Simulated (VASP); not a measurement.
Crystal: ZrB2.

```xyz
3
Lattice="3.1700 0.0000 0.0000 -1.5850 2.7453 0.0000 0.0000 0.0000 3.5330" Properties=species:S:1:pos:R:3 pbc="T T T"
Zr    0.0000    0.0000    0.0000
B     0.0000    1.8302    1.7665
B     1.5850    0.9151    1.7665
```

Base run:

* Program: VASP 6.6.1
* Functional: PBEsol
* Potentials or basis: VASP PAW PBE potentials, release 64 (Zr_sv, B)
* Cutoff: 500 eV
* k mesh: 10 × 10 × 8
* Occupations: fermi-dirac, width 0.1 eV
* Spin: no spin polarisation

Its results: band gap on the k mesh zero (bands 9 and 10 overlap by 0.80 eV); pressure -3.7 GPa.

Problem. The run is repeated on the same cell with these changes: functional from PBEsol to r2SCAN; cutoff from 500 eV to 550 eV. What comes out?

Solution. Band gap on the k mesh zero (bands 9 and 10 overlap by 0.86 eV); pressure 0.9 GPa.

Caveats: the PAW data sets were made with another functional, which shifts forces and pressure a little; the cell stands under tension (at least some runs).

Wall time of the runs with 3 atoms in the input: PBEsol single point, 20 s; r2SCAN single point, 88 s. They ran on one MPI rank of Intel Xeon 8481C. Launch command: `mpirun -np 1 vasp_std > vasp.out`. The times give a sense of scale, and aren't a controlled comparison. The hosts were shared, so the times are rough.
